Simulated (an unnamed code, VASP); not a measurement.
# B in VASP and in the unnamed code

Contents of POSCAR:

```
B
1.0
    2.3461100000      0.0000000000      0.0000000000
    0.0000000000      2.3461100000      0.0000000000
    0.0000000000      0.0000000000      1.5857900000
B
1
Direct
    0.5000000000      0.5000000000      0.5000000000
```

Contents of INCAR.step1:

```
PREC = Accurate
ENCUT = 600
EDIFF = 1E-5
ISMEAR = -1
SIGMA = 0.05
LREAL = False
LASPH = True
NELM = 100
ALGO = Normal
LWAVE = True
LCHARG = False
GGA = PE
NBANDS = 8
```

INCAR.step2

```
PREC = Accurate
ENCUT = 600
EDIFF = 1E-6
ISMEAR = -1
SIGMA = 0.05
LREAL = False
LASPH = True
NELM = 100
ALGO = Normal
ISIF = 3
LWAVE = False
LCHARG = False
GGA = PE
LHFCALC = True
AEXX = 0.25
PRECFOCK = Normal
IBRION = 2
NSW = 60
EDIFFG = -0.01
ISTART = 1
```

The input KPOINTS:

```
regular mesh
0
Gamma
  6 6 8
```

File input:

```
crystal:
  lattice:
    - [2.34611, 0.0, 0.0]
    - [0.0, 2.34611, 0.0]
    - [0.0, 0.0, 1.58579]
  atoms:
    - { symbol: B, position: [0.5, 0.5, 0.5] }
hamiltonian:
  xc: pbe0
  pseudopotentials: { kind: paw }
kpoints:
  mp_grid: { grid: [6, 6, 8] }
scf:
  occupations: { method: fermi_dirac, width: 0.05 }
output:
  forces: true
  stress: true
  eigenvalues: true
  write_density: true
  write_potential: true
  elf: true
  volumetric_format: npy
relax:
  f_tol: 0.01
  max_steps: 40
  cell: { stress_tol: 0.05 }
```

Alike in both runs: task relaxation of cell and atoms; functional PBE0; k mesh 6 × 6 × 8; occupations fermi-dirac, width 0.05 eV; no spin polarisation.

```csv
,VASP,unnamed code
version,VASP 6.6.1,unnamed code
potentials or method,"VASP PAW PBE potentials, release 64 (B)",unnamed-code PAW
plane-wave cutoff (eV),600,420
valence electrons in the cell,3,3
```

|  | VASP | unnamed code | unnamed code less VASP |
| --- | --- | --- | --- |
| gap on the k mesh at the Fermi level, each at its own relaxed structure (eV) | none | none | - |
| relaxed volume (Å³/atom) | 8.61 | 8.65 | +0.033 |
| relaxed length of the cell vector where the two differ most in proportion (Å) | 2.335 | 2.339 | +0.0043 |

A gap of «none» marks a metal or a gap that the smearing closes.

The k mesh is coarse, so the values compare programs but aren't converged. Noted on the unnamed code's run: the plane-wave basis is chosen anew once the cell has moved, so the energies of steps on either side of that aren't comparable.

How long it took:

|  | VASP | unnamed code |
| --- | --- | --- |
| wall time | not given | 70 s |
| run on | 1 core | 2 threads |
| processor | Intel Xeon Platinum 8488C (Sapphire Rapids) | AMD EPYC 7R13 (Zen 3) |
| GPUs | none | 1 NVIDIA H100 GPU |
| launch command | `mpirun -np 1 vasp_std > vasp.out` | not recorded |

Each time is that of a single run on a host shared with other jobs, which can slow it. The unnamed code's time covers its whole relaxation, of 5 steps. The unnamed code was a development build. These times show the scale of the cost.
